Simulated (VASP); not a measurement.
# FeW3C4 (Immm) in VASP: single point with r2SCAN

Aim: the single point of FeW3C4 with r2SCAN.

Everything below comes from runs of VASP 6.6.1. Logs are shortened: lines on timing, memory, paths and dates and some standing lists are left out, and cuts for length are marked.

### Step 1. The cell of the first run

It takes space group Immm (No. 71, orthorhombic). Conventional cell: a = 3.261 Å, b = 4.241 Å, c = 11.707 Å, α = 90.00°, β = 90.00°, γ = 90.00°. Fe (site symmetry mmm) has 4 C at 2.04 Å and 8 W at 2.67 to 2.75 Å within 2.8 Å. W (site symmetry mmm) has 8 C at 2.30 Å and 4 Fe at 2.67 Å and 4 W at 3.06 Å within 3.1 Å. W (site symmetry mm2) has 6 C at 2.29 Å and 2 Fe at 2.75 Å and 6 W at 3.03 to 3.06 Å within 3.1 Å. Within 1.9 Å of C (site symmetry m) lie 1 C at 1.40 Å.

### Step 2. Single point, r2SCAN

Input file POSCAR:

```
FeW3C4
1.0
    0.0000000000      4.2410740000      0.0000000000
    3.2607050000      0.0000000000      0.0000000000
    1.6303520000      2.1205370000     -5.8537140000
Fe W C
1 3 4
Direct
    0.0000000000      0.5000000000      0.0000000000
    0.5000000000      0.0000000000      0.0000000000
    0.8111100000      0.8111100000      0.3777800000
    0.1888900000      0.1888900000      0.6222200000
    0.4598000000      0.6252000000      0.7496000000
    0.7906000000      0.6252000000      0.7496000000
    0.5402000000      0.3748000000      0.2504000000
    0.2094000000      0.3748000000      0.2504000000
```

Input file INCAR.step1:

```
SYSTEM = FeW3C4
ALGO = Normal ; EDIFF = 1E-4
ENCUT = 520 ; GGA = PE
ISMEAR = 1 ; LASPH = .True.
LCHARG = .False. ; LREAL = .False.
LWAVE = .True. ; NBANDS = 43
NELM = 60 ; PREC = Accurate
SIGMA = 0.0131
```

Input file INCAR.step2:

```
SYSTEM = FeW3C4
ALGO = Normal ; EDIFF = 1E-7
ENCUT = 520 ; ISIF = 2
ISMEAR = 1 ; ISTART = 1
LASPH = .True. ; LCHARG = .False.
LMIXTAU = .True. ; LREAL = .False.
LWAVE = .False. ; METAGGA = R2SCAN
NBANDS = 43 ; NELM = 60
PREC = Accurate ; SIGMA = 0.0131
```

Input file KPOINTS:

```
k-points
0
Gamma
  7 7 7
  0 0 0
```

Potentials or basis: VASP PAW PBE potentials, release 64 (Fe, W_sv, C).

On the command line:

```sh
$ cat potpaw_PBE.64/Fe/POTCAR potpaw_PBE.64/W_sv/POTCAR potpaw_PBE.64/C/POTCAR > POTCAR
$ cp INCAR.step1 INCAR
$ mpirun -np 1 vasp_std > vasp.out
$ cp INCAR.step2 INCAR
$ mpirun -np 1 vasp_std > vasp.out
```

OUTCAR:

```text
SYSTEM = FeW3C4
   EDIFF = 1E-7
   ENCUT = 520
   ISIF = 2
   ISMEAR = 1
   ISTART = 1
   LASPH = .True.
   LREAL = .False.
   METAGGA = R2SCAN
   NELM = 60
   PREC = Accurate

 ion  position               nearest neighbor table
   1  0.000  0.500  0.000-   5 2.04   6 2.04   7 2.04   8 2.04   2 2.67   2 2.67   2 2.67   2 2.67
                             4 2.75   3 2.75   4 2.75   3 2.75
   2  0.500  0.000  0.000-   5 2.30   6 2.30   7 2.30   8 2.30   5 2.30   6 2.30   7 2.30   8 2.30
                             1 2.67   1 2.67   1 2.67   1 2.67   4 3.06   3 3.06   3 3.06   4 3.06
   3  0.811  0.811  0.378-   7 2.29   8 2.29   8 2.29   7 2.29   5 2.29   6 2.29   1 2.75   1 2.75
                             4 3.03   4 3.03   4 3.03   4 3.03   2 3.06   2 3.06
   4  0.189  0.189  0.622-   5 2.29   6 2.29   6 2.29   5 2.29   7 2.29   8 2.29   1 2.75   1 2.75
                             3 3.03   3 3.03   3 3.03   3 3.03   2 3.06   2 3.06
   5  0.460  0.625  0.750-   6 1.40   1 2.04   4 2.29   4 2.29   3 2.29   2 2.30   2 2.30
   6  0.791  0.625  0.750-   5 1.40   1 2.04   4 2.29   4 2.29   3 2.29   2 2.30   2 2.30
   7  0.540  0.375  0.250-   8 1.40   1 2.04   3 2.29   3 2.29   4 2.29   2 2.30   2 2.30
   8  0.209  0.375  0.250-   7 1.40   1 2.04   3 2.29   3 2.29   4 2.29   2 2.30   2 2.30

  LATTYP: Found a body centered orthorhombic cell.
 ALAT       =     3.2607050000
 B/A-ratio  =     1.3006616667
 C/A-ratio  =     3.5904591185

  Lattice vectors:

 A1 = (  -1.6303520000,   2.1205370000,   5.8537140000)
 A2 = (   1.6303530000,  -2.1205370000,   5.8537140000)
 A3 = (   1.6303520000,   2.1205370000,  -5.8537140000)

Analysis of symmetry for initial positions (statically):
=====================================================================
 Subroutine PRICEL returns:
 Original cell was already a primitive cell.

 Routine SETGRP: Setting up the symmetry group for a
 body centered orthorhombic supercell.

 Subroutine GETGRP returns: Found  8 space group operations
 (whereof  8 operations were pure point group operations)
 out of a pool of  8 trial point group operations.

The static configuration has the point symmetry D_2h.

Analysis of symmetry for dynamics (positions and initial velocities):
=====================================================================
 Subroutine PRICEL returns:
 Original cell was already a primitive cell.

 Routine SETGRP: Setting up the symmetry group for a
 body centered orthorhombic supercell.

 Subroutine GETGRP returns: Found  8 space group operations
 (whereof  8 operations were pure point group operations)
 out of a pool of  8 trial point group operations.

The dynamic configuration has the point symmetry D_2h.

 Subroutine INISYM returns: Found  8 space group operations
 (whereof  8 operations are pure point group operations),
 and found     1 'primitive' translations

----------------------------------------------------------------------------------------

                                     Primitive cell

  volume of cell :      80.9504

  direct lattice vectors                    reciprocal lattice vectors
     0.000000000  4.241074000  0.000000000     0.000000000  0.235789331  0.085415857
     3.260705000  0.000000000  0.000000000     0.306682144  0.000000000  0.085415831
     1.630352000  2.120537000 -5.853714000     0.000000000  0.000000000 -0.170831715

  length of vectors
     4.241074000  3.260705000  6.435890957     0.250783726  0.318354836  0.170831715

  position of ions in fractional coordinates (direct lattice)
     0.000000000  0.500000000  0.000000000
     0.500000000  0.000000000  0.000000000
     0.811110000  0.811110000  0.377780000
     0.188890000  0.188890000  0.622220000
     0.459800000  0.625200000  0.749600000
     0.790600000  0.625200000  0.749600000
     0.540200000  0.374800000  0.250400000
     0.209400000  0.374800000  0.250400000

  ion indices of the primitive-cell ions
   primitive index   ion index
                 1           1
                 2           2
                 3           3
                 4           4
                 5           5
                 6           6
                 7           7
                 8           8

----------------------------------------------------------------------------------------

 KPOINTS: k-points

Automatic generation of k-mesh.
 Grid dimensions read from file:
 generate k-points for:    7    7    7

 Generating k-lattice:

  Cartesian coordinates                     Fractional coordinates (reciprocal lattice)
     0.000000000  0.033684190  0.012202265     0.142857143  0.000000000  0.000000000
     0.043811735  0.000000000  0.012202262     0.000000000  0.142857143  0.000000000
     0.000000000  0.000000000 -0.024404531     0.000000000  0.000000000  0.142857143

  Length of vectors
     0.035826247  0.045479262  0.024404531

  Shift w.r.t. Gamma in fractional coordinates (k-lattice)
     0.000000000  0.000000000  0.000000000

 Subroutine IBZKPT returns following result:
 ===========================================

 Found     64 irreducible k-points:

 Following reciprocal coordinates:
            Coordinates               Weight
  0.000000  0.000000  0.000000      1.000000
  0.142857  0.000000  0.000000      4.000000
  0.285714  0.000000  0.000000      4.000000
  0.428571  0.000000  0.000000      4.000000
  0.000000  0.142857  0.000000      4.000000
  0.142857  0.142857  0.000000      8.000000
[... 16 lines left out ...]
 -0.428571  0.428571 -0.000000      4.000000
 -0.285714  0.428571  0.000000      8.000000
 [... further k-points ...]
   k-points           NKPTS =     64   k-points in BZ     NKDIM =     64   number of bands    NBANDS=     43
   number of dos      NEDOS =    301   number of ions     NIONS =      8
   total plane-waves  NPLWV =  36864
   dimension x,y,z NGX =    32 NGY =   24 NGZ =   48
   dimension x,y,z NGXF=    64 NGYF=   48 NGZF=   96
   ions per type =               1   3   4
   NGX,Y,Z   is equivalent  to a cutoff of  12.54, 12.24, 12.40 a.u.
   NGXF,Y,Z  is equivalent  to a cutoff of  25.09, 24.47, 24.80 a.u.
 SYSTEM =  FeW3C4
   PREC   = accura    normal or accurate (medium, high low for compatibility)
   ISTART =      1    job   : 0-new  1-cont  2-samecut
   ICHARG =      0    charge: 1-file 2-atom 10-const
   ISPIN  =      1    spin polarized calculation?
   LNONCOLLINEAR =      F non collinear calculations
   LSORBIT =      F    spin-orbit coupling
   LASPH  =      T    aspherical Exc in radial PAW
   ENCUT  =  520.0 eV  38.22 Ry    6.18 a.u.   7.89  6.06 11.97*2*pi/ulx,y,z
   NELM   =     60;   NELMIN=  2; NELMDL=  0     # of ELM steps
   EDIFF  = 0.1E-06   stopping-criterion for ELM
   LREAL  =      F    real-space projection
   EDIFFG = 0.1E-05   stopping-criterion for IOM
   NSW    =      0    number of steps for IOM
   IBRION =     -1    ionic relax: 0-MD 1-quasi-New 2-CG
   NFREE  =      0    steps in history (QN), initial steepest desc. (CG)
   ISIF   =      2    stress and relaxation
   ISYM   =      2    0-nonsym 1-usesym 2-fastsym
   POTIM  = 0.5000    time-step for ionic-motion
   TEBEG  =    0.0;   TEEND  =   0.0 temperature during run
   PSTRESS=    0.0 pullay stress
   NELECT =      66.0000    total number of electrons
   NUPDOWN=      -1.0000    fix difference up-down
   EMIN   =  10.00;   EMAX   =-10.00  energy-range for DOS
   EFERMI =   0.00;   METHOD = LEGACY
   ISMEAR =     1;   SIGMA  =   0.01  broadening in eV -4-tet -1-fermi 0-gaus
   EFERMI_NEDOS =   21; number of points for ismear=-14 and -15
   IALGO  =     38    algorithm
   IMIX   =      4    mixing-type and parameters
     AMIX     =   0.40;   BMIX     =  1.00
     AMIX_MAG =   1.60;   BMIX_MAG =  1.00
  volume/ion in A,a.u.               =      10.12        68.29
  Fermi-wavevector in a.u.,A,eV,Ry     =   1.529384  2.890117 31.824234  2.339015
  Thomas-Fermi vector in A             =   2.637012
   LORBIT       =      0    0 simple, 1 ext, 2 COOP (PROOUT), +10 PAW based schemes
   METAGGA = R2SCAN    functional components
   LHFCALC =     F    Hartree Fock is set to
   AEXX    =    0.0000 exact exchange contribution
   IVDW    =     0    specifies the selected vdW correction
   LEPSILON=     F    determine dielectric tensor
   LRPA    =     F    only Hartree local field effects (RPA)
 non-spin polarized calculation
 Methfessel and Paxton  Order N= 1 SIGMA  =   0.01
  energy-cutoff  :      520.00
  volume of cell :       80.95
 maximum number of plane-waves:      2196
   NGX = 15   NGY = 13   NGZ = 23

 number of electron      66.0000005 magnetization

 Free energy of the ion-electron system (eV)
  ---------------------------------------------------
  ext. energy  EPLUGINS =         0.00000000
  ---------------------------------------------------
  free energy    TOTEN  =      -203.55151901 eV

  energy without entropy =     -203.55146390  energy(sigma->0) =     -203.55150064

 E-fermi :  11.0687     XC(G=0): -14.6903

 val. band max:       11.0680043672   @ k =   0.4286   0.0000   0.0000
 cond. band min:      11.0730326419   @ k =  -0.4286   0.0000   0.1429
 fundamental gap:      0.0050282747
 Fermi energy:        11.0687022339

 k-point     1 :       0.0000    0.0000    0.0000
  band No.  band energies     occupation
      1     -66.0650      2.00000
      2     -65.7849      2.00000
      3     -65.7490      2.00000
      4     -29.7531      2.00000
      5     -29.7379      2.00000
      6     -29.5760      2.00000
[... 35 lines left out ...]
     42      14.5372      0.00000
     43      14.5786      0.00000

 k-point     2 :       0.1429    0.0000    0.0000
  band No.  band energies     occupation
      1     -66.0648      2.00000
      2     -65.7831      2.00000
      3     -65.7507      2.00000
      4     -29.7608      2.00000
      5     -29.7380      2.00000
      6     -29.6060      2.00000
[... 1004 lines left out ...]
 k-point    24 :      -0.2857    0.4286    0.0000
  band No.  band energies     occupation
      1     -66.0577      2.00000
      2     -65.7630      2.00000
      3     -65.7582      2.00000
      4     -29.9516      2.00000
      5     -29.7143      2.00000
      6     -29.6386      2.00000
[... 35 lines left out ...]
     42      15.3468      0.00000
     43      15.5745      0.00000

 [... further k-points ...]

------------------------ aborting loop because EDIFF is reached ----------------------------------------

  FORCE on cell =-STRESS in cart. coord.  units (eV):
  Direction    XX          YY          ZZ          XY          YZ          ZX
  --------------------------------------------------------------------------------------
  -------------------------------------------------------------------------------------
  Total       -8.6048830      1.6655393     -8.0885103      0.0000000      0.0000000     -0.0000007
  in kB     -170.3086443     32.9645078   -160.0885483      0.0000000      0.0000000     -0.0000137
  external PRESSURE =     -99.1442283 kB  Pullay stress =       0.0000000 kB

 VOLUME and BASIS-vectors are now :
 -----------------------------------------------------------------------------
  energy-cutoff  :      520.00
  volume of cell :       80.95
      direct lattice vectors                 reciprocal lattice vectors
     0.000000000  4.241074000  0.000000000     0.000000000  0.235789331  0.085415857
     3.260705000  0.000000000  0.000000000     0.306682144  0.000000000  0.085415831
     1.630352000  2.120537000 -5.853714000     0.000000000  0.000000000 -0.170831715

 POSITION                                       TOTAL-FORCE (eV/Angst)
 -----------------------------------------------------------------------------------
      1.63035      0.00000      0.00000         0.000000      0.000000     -0.000000
      0.00000      2.12054      0.00000         0.000000      0.000000     -0.000000
      3.26070      4.24107     -2.21142         0.000000      0.000000      0.153536
      1.63035      2.12054     -3.64230        -0.000000      0.000000     -0.153536
      3.26070      3.53960     -4.38794         0.000000     -1.995534      0.594386
      3.26070      4.94255     -4.38794         0.000000      1.995534      0.594386
      1.63035      2.82201     -1.46577        -0.000000      1.995534     -0.594386
      1.63035      1.41906     -1.46577        -0.000000     -1.995534     -0.594386
 -----------------------------------------------------------------------------------
    total drift:                                0.000000      0.000000     -0.000000

  FREE ENERGIE OF THE ION-ELECTRON SYSTEM (eV)
  ---------------------------------------------------
  free  energy   TOTEN  =      -203.5515190146 eV

  energy  without entropy=     -203.5514638982  energy(sigma->0) =     -203.55150064
```

It took 8.4 min on 1 thread of Intel Xeon Platinum 8488C (Sapphire Rapids), shared host; peak memory 0.33 GiB.

Results:

* Free energy: -203.5515 eV
* Pressure: -9.9 GPa
* Largest force: 2.082 eV/Å
* Band gap on the k mesh: zero (bands 33 and 34 overlap by 0.89 eV)

Forces on the atoms (eV/Å):
```
Fe   0.000  0.000  0.000
W    0.000  0.000  0.000
W    0.000  0.000  0.154
W    0.000  0.000 -0.154
C    0.000 -1.996  0.594
C    0.000  1.996  0.594
C    0.000  1.996 -0.594
C    0.000 -1.996 -0.594
```

Caveat: the cell stands under tension; the PAW data sets were made with another functional, which shifts forces and pressure a little; spin-orbit coupling is left out, which moves the levels of the heavy elements; the run has no spin polarisation. Spin polarisation is off, so any magnetic state and its effect on volume and gap are missing.
